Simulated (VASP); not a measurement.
# Sb3S5 (I4/mmm) in VASP: single point with PBE

Aim: the single point of Sb3S5 with PBE.

Program: VASP 6.6.1. These are calculated values, not measurements. Logs are shortened: lines on timing, memory, paths and dates and some standing lists are left out, and cuts for length are marked.

**1. The cell of the first run**

It takes space group I4/mmm (No. 139, tetragonal). Conventional cell: a = 9.642 Å, b = 9.642 Å, c = 5.952 Å, α = 90.00°, β = 90.00°, γ = 90.00°. Within 3.4 Å of Sb (site symmetry -4m2) lie 4 S at 2.59 Å and 2 Sb at 2.98 Å. Sb (site symmetry 4/mmm) has 6 S at 2.70 to 2.98 Å within 3.6 Å. Within 3.4 Å of S (site symmetry m2m) lie 3 Sb at 2.59 to 2.70 Å. Within 4.1 Å of S (site symmetry 4/mmm) lie 2 Sb at 2.98 Å and 8 S at 4.02 Å.

The cell was generated, and may not be a known phase.

**2. Single point, PBE**

INCAR reads:

```
PREC = Accurate
ENCUT = 500
EDIFF = 1E-6
ISMEAR = 0
SIGMA = 0.2
LREAL = False
LASPH = True
NELM = 120
ALGO = Normal
ISIF = 2
LWAVE = False
LCHARG = False
GGA = PE
NBANDS = 32
GGA_COMPAT = False
```

KPOINTS reads:

```
regular mesh
0
Gamma
  3 3 3
```

POSCAR reads:

```
Sb3S5
1.0
   -4.8211656074      4.8211656074      2.9761907619
    4.8211656074     -4.8211656074      2.9761907619
    4.8211656074      4.8211656074     -2.9761907619
Sb S
3 5
Direct
    0.7500000000      0.2500000000      0.5000000000
    0.2500000000      0.7500000000      0.5000000000
    0.5000000000      0.5000000000      0.0000000000
    0.5000000000      0.7799485282      0.2799485282
    0.5000000000      0.2200514718      0.7200514718
    0.7799485282      0.5000000000      0.2799485282
    0.2200514718      0.5000000000      0.7200514718
    0.0000000000      0.0000000000      0.0000000000
```

Potentials or basis: VASP PAW PBE potentials, release 64 (Sb, S).

On the command line:

```bash
$ cat potpaw_PBE.64/Sb/POTCAR potpaw_PBE.64/S/POTCAR > POTCAR
$ mpirun -np 1 vasp_std > vasp.out
```

OUTCAR:

```text
PREC = Accurate
   ENCUT = 500
   EDIFF = 1E-6
   ISMEAR = 0
   LREAL = False
   LASPH = True
   NELM = 120
   ISIF = 2
   GGA = PE

 ion  position               nearest neighbor table
   1  0.750  0.250  0.500-   4 2.59   5 2.59   6 2.59   7 2.59   2 2.98   2 2.98
   2  0.250  0.750  0.500-   4 2.59   5 2.59   6 2.59   7 2.59   1 2.98   1 2.98
   3  0.500  0.500  0.000-   4 2.70   5 2.70   6 2.70   7 2.70   8 2.98   8 2.98
   4  0.500  0.780  0.280-   1 2.59   2 2.59   3 2.70
   5  0.500  0.220  0.720-   1 2.59   2 2.59   3 2.70
   6  0.780  0.500  0.280-   1 2.59   2 2.59   3 2.70
   7  0.220  0.500  0.720-   1 2.59   2 2.59   3 2.70
   8  0.000  0.000  0.000-   3 2.98   3 2.98

  LATTYP: Found a body centered tetragonal cell.
 ALAT       =     9.6423312148
 C/A-ratio  =     0.6173176788

  Lattice vectors:

 A1 = (  -4.8211656074,   4.8211656074,   2.9761907619)
 A2 = (   4.8211656074,  -4.8211656074,   2.9761907619)
 A3 = (   4.8211656074,   4.8211656074,  -2.9761907619)

Analysis of symmetry for initial positions (statically):
=====================================================================
 Subroutine PRICEL returns:
 Original cell was already a primitive cell.

 Routine SETGRP: Setting up the symmetry group for a
 body centered tetragonal supercell.

 Subroutine GETGRP returns: Found 16 space group operations
 (whereof 16 operations were pure point group operations)
 out of a pool of 16 trial point group operations.

The static configuration has the point symmetry D_4h.

Analysis of symmetry for dynamics (positions and initial velocities):
=====================================================================
 Subroutine PRICEL returns:
 Original cell was already a primitive cell.

 Routine SETGRP: Setting up the symmetry group for a
 body centered tetragonal supercell.

 Subroutine GETGRP returns: Found 16 space group operations
 (whereof 16 operations were pure point group operations)
 out of a pool of 16 trial point group operations.

The dynamic configuration has the point symmetry D_4h.

 Subroutine INISYM returns: Found 16 space group operations
 (whereof 16 operations are pure point group operations),
 and found     1 'primitive' translations

----------------------------------------------------------------------------------------

                                     Primitive cell

  volume of cell :     276.7100

  direct lattice vectors                    reciprocal lattice vectors
    -4.821165607  4.821165607  2.976190762     0.000000000  0.103709360  0.167999984
     4.821165607 -4.821165607  2.976190762     0.103709360  0.000000000  0.167999984
     4.821165607  4.821165607 -2.976190762     0.103709360  0.103709360  0.000000000

  length of vectors
     7.439421152  7.439421152  7.439421152     0.197432586  0.197432586  0.146667184

  position of ions in fractional coordinates (direct lattice)
     0.750000000  0.250000000  0.500000000
     0.250000000  0.750000000  0.500000000
     0.500000000  0.500000000  0.000000000
     0.500000000  0.779948528  0.279948528
     0.500000000  0.220051472  0.720051472
     0.779948528  0.500000000  0.279948528
     0.220051472  0.500000000  0.720051472
     0.000000000  0.000000000  0.000000000

  ion indices of the primitive-cell ions
   primitive index   ion index
                 1           1
                 2           2
                 3           3
                 4           4
                 5           5
                 6           6
                 7           7
                 8           8

----------------------------------------------------------------------------------------

 KPOINTS: regular mesh

Automatic generation of k-mesh.
 Grid dimensions read from file:
 generate k-points for:    3    3    3

 Generating k-lattice:

  Cartesian coordinates                     Fractional coordinates (reciprocal lattice)
     0.000000000  0.034569787  0.055999995     0.333333333 -0.000000000  0.000000000
     0.034569787  0.000000000  0.055999995    -0.000000000  0.333333333  0.000000000
     0.034569787  0.034569787  0.000000000     0.000000000  0.000000000  0.333333333

  Length of vectors
     0.065810862  0.065810862  0.048889061

  Shift w.r.t. Gamma in fractional coordinates (k-lattice)
     0.000000000  0.000000000  0.000000000

 Subroutine IBZKPT returns following result:
 ===========================================

 Found      6 irreducible k-points:

 Following reciprocal coordinates:
            Coordinates               Weight
  0.000000  0.000000  0.000000      1.000000
  0.333333 -0.000000  0.000000      8.000000
  0.333333  0.333333  0.000000      8.000000
 -0.333333  0.333333  0.000000      4.000000
 -0.333333  0.333333  0.333333      4.000000
 -0.333333 -0.333333  0.333333      2.000000
   k-points           NKPTS =      6   k-points in BZ     NKDIM =      6   number of bands    NBANDS=     32
   number of dos      NEDOS =    301   number of ions     NIONS =      8
   total plane-waves  NPLWV = 157464
   dimension x,y,z NGX =    54 NGY =   54 NGZ =   54
   dimension x,y,z NGXF=   108 NGYF=  108 NGZF=  108
   ions per type =               3   5
   NGX,Y,Z   is equivalent  to a cutoff of  12.07, 12.07, 12.07 a.u.
   NGXF,Y,Z  is equivalent  to a cutoff of  24.13, 24.13, 24.13 a.u.
 SYSTEM =  unknown system
   PREC   = accura    normal or accurate (medium, high low for compatibility)
   ISTART =      0    job   : 0-new  1-cont  2-samecut
   ICHARG =      2    charge: 1-file 2-atom 10-const
   ISPIN  =      1    spin polarized calculation?
   LNONCOLLINEAR =      F non collinear calculations
   LSORBIT =      F    spin-orbit coupling
   LASPH  =      T    aspherical Exc in radial PAW
   ENCUT  =  500.0 eV  36.75 Ry    6.06 a.u.  13.56 13.56 13.56*2*pi/ulx,y,z
   NELM   =    120;   NELMIN=  2; NELMDL= -5     # of ELM steps
   EDIFF  = 0.1E-05   stopping-criterion for ELM
   LREAL  =      F    real-space projection
   EDIFFG = 0.1E-04   stopping-criterion for IOM
   NSW    =      0    number of steps for IOM
   IBRION =     -1    ionic relax: 0-MD 1-quasi-New 2-CG
   NFREE  =      0    steps in history (QN), initial steepest desc. (CG)
   ISIF   =      2    stress and relaxation
   ISYM   =      2    0-nonsym 1-usesym 2-fastsym
   POTIM  = 0.5000    time-step for ionic-motion
   TEBEG  =    0.0;   TEEND  =   0.0 temperature during run
   PSTRESS=    0.0 pullay stress
   NELECT =      45.0000    total number of electrons
   NUPDOWN=      -1.0000    fix difference up-down
   EMIN   =  10.00;   EMAX   =-10.00  energy-range for DOS
   EFERMI =   0.00;   METHOD = LEGACY
   ISMEAR =     0;   SIGMA  =   0.20  broadening in eV -4-tet -1-fermi 0-gaus
   EFERMI_NEDOS =   21; number of points for ismear=-14 and -15
   IALGO  =     38    algorithm
   IMIX   =      4    mixing-type and parameters
     AMIX     =   0.40;   BMIX     =  1.00
     AMIX_MAG =   1.60;   BMIX_MAG =  1.00
  volume/ion in A,a.u.               =      34.59       233.42
  Fermi-wavevector in a.u.,A,eV,Ry     =   0.893588  1.688637 10.864248  0.798500
  Thomas-Fermi vector in A             =   2.015685
   LORBIT       =      0    0 simple, 1 ext, 2 COOP (PROOUT), +10 PAW based schemes
   GGA     = PE    functional components
   LHFCALC =     F    Hartree Fock is set to
   AEXX    =    0.0000 exact exchange contribution
   IVDW    =     0    specifies the selected vdW correction
   LEPSILON=     F    determine dielectric tensor
   LRPA    =     F    only Hartree local field effects (RPA)
 non-spin polarized calculation
 Gauss-broadening in eV      SIGMA  =   0.20
  energy-cutoff  :      500.00
  volume of cell :      276.71
 maximum number of plane-waves:      7035
 NGX is ok and might be reduce to    54

 number of electron      45.0000000 magnetization

 Free energy of the ion-electron system (eV)
  ---------------------------------------------------
  ext. energy  EPLUGINS =         0.00000000
  ---------------------------------------------------
  free energy    TOTEN  =       -30.66687842 eV

  energy without entropy =      -30.54876781  energy(sigma->0) =      -30.60782311

 E-fermi :   1.9496     XC(G=0):  -7.5489

 val. band max:        1.9272708487   @ k =  -0.3333  -0.3333   0.3333
 cond. band min:       2.0086089694   @ k =   0.3333   0.3333   0.0000
 fundamental gap:      0.0813381207
 Fermi energy:         1.9495536314

 k-point     1 :       0.0000    0.0000    0.0000
  band No.  band energies     occupation
      1     -12.2364      2.00000
      2     -10.5391      2.00000
      3     -10.5391      2.00000
      4     -10.4202      2.00000
      5      -9.2244      2.00000
      6      -7.9362      2.00000
[... 24 lines left out ...]
     31       5.9328      0.00000
     32       6.3186      0.00000

 k-point     2 :       0.3333   -0.0000    0.0000
  band No.  band energies     occupation
      1     -11.8884      2.00000
      2     -11.0276      2.00000
      3     -10.6035      2.00000
      4     -10.5340      2.00000
      5      -8.8075      2.00000
      6      -7.9991      2.00000
[... 24 lines left out ...]
     31       5.9890      0.00000
     32       6.6571      0.00000

 k-point     3 :       0.3333    0.3333    0.0000
  band No.  band energies     occupation
      1     -11.7806      2.00000
      2     -11.1715      2.00000
      3     -10.7946      2.00000
      4     -10.4026      2.00000
      5      -8.7610      2.00000
      6      -7.4167      2.00000
[... 24 lines left out ...]
     31       6.4312      0.00000
     32       6.4491      0.00000

 k-point     4 :      -0.3333    0.3333    0.0000
  band No.  band energies     occupation
      1     -12.1471      2.00000
      2     -10.8888      2.00000
      3     -10.5742      2.00000
      4     -10.3779      2.00000
      5      -8.8963      2.00000
      6      -7.5402      2.00000
[... 24 lines left out ...]
     31       6.5254      0.00000
     32       7.1077      0.00000

 k-point     5 :      -0.3333    0.3333    0.3333
  band No.  band energies     occupation
      1     -12.0882      2.00000
      2     -10.9662      2.00000
      3     -10.5477      2.00000
      4     -10.4935      2.00000
      5      -8.8584      2.00000
      6      -7.1682      2.00000
[... 24 lines left out ...]
     31       6.5542      0.00000
     32       7.1126      0.00000

 k-point     6 :      -0.3333   -0.3333    0.3333
  band No.  band energies     occupation
      1     -11.7254      2.00000
      2     -11.3123      2.00000
      3     -10.5383      2.00000
      4     -10.5383      2.00000
      5      -8.8331      2.00000
      6      -7.8777      2.00000
[... 24 lines left out ...]
     31       5.7793      0.00000
     32       5.7793      0.00000

------------------------ aborting loop because EDIFF is reached ----------------------------------------

  FORCE on cell =-STRESS in cart. coord.  units (eV):
  Direction    XX          YY          ZZ          XY          YZ          ZX
  --------------------------------------------------------------------------------------
  -------------------------------------------------------------------------------------
  Total       -0.2125525     -0.2125525     -0.2635369      0.0000000     -0.0000000     -0.0000000
  in kB       -1.2306994     -1.2306994     -1.5259037      0.0000000     -0.0000000     -0.0000000
  external PRESSURE =      -1.3291009 kB  Pullay stress =       0.0000000 kB

 VOLUME and BASIS-vectors are now :
 -----------------------------------------------------------------------------
  energy-cutoff  :      500.00
  volume of cell :      276.71
      direct lattice vectors                 reciprocal lattice vectors
    -4.821165607  4.821165607  2.976190762     0.000000000  0.103709360  0.167999984
     4.821165607 -4.821165607  2.976190762     0.103709360  0.000000000  0.167999984
     4.821165607  4.821165607 -2.976190762     0.103709360  0.103709360  0.000000000

 POSITION                                       TOTAL-FORCE (eV/Angst)
 -----------------------------------------------------------------------------------
      0.00000      4.82117      1.48810        -0.000000     -0.000000     -0.000000
      4.82117      0.00000      1.48810         0.000000     -0.000000      0.000000
      0.00000      0.00000      2.97619         0.000000      0.000000      0.000000
      2.69936     -0.00000      2.97619         0.023100     -0.000000      0.000000
      2.12181      4.82117      0.00000        -0.023100      0.000000     -0.000000
     -0.00000      2.69936      2.97619        -0.000000      0.023100      0.000000
      4.82117      2.12181      0.00000         0.000000     -0.023100     -0.000000
      0.00000      0.00000      0.00000        -0.000000     -0.000000      0.000000
 -----------------------------------------------------------------------------------
    total drift:                               -0.000000      0.000000      0.000000

  FREE ENERGIE OF THE ION-ELECTRON SYSTEM (eV)
  ---------------------------------------------------
  free  energy   TOTEN  =       -30.6668784162 eV

  energy  without entropy=      -30.5487678134  energy(sigma->0) =      -30.60782311
```

Run time: 2 min. Hardware: 1 thread of Intel Xeon (Emerald Rapids), shared host; peak memory 0.4 GiB.

What came out:

```
Free energy            : -30.6669 eV
Pressure               : -0.1 GPa
Largest force          : 0.023 eV/Å
Band gap on the k mesh : zero (an odd number of electrons rules out a gap without spin polarisation)
```

Forces on the atoms (eV/Å):
```
Sb   0.000  0.000  0.000
Sb   0.000  0.000  0.000
Sb   0.000  0.000  0.000
S    0.023  0.000  0.000
S   -0.023  0.000  0.000
S    0.000  0.023  0.000
S    0.000 -0.023  0.000
S    0.000  0.000  0.000
```

Caveat: the k points lie up to 0.41 Å⁻¹ apart, too coarse for converged energies and pressures of a metal; spin-orbit coupling is left out, which moves the levels of the heavy elements; an odd number of electrons without spin polarisation forces a metal; a magnetic or distorted state may lie lower.

The gap in the log of VASP goes by the Fermi energy; the results here count the filled bands.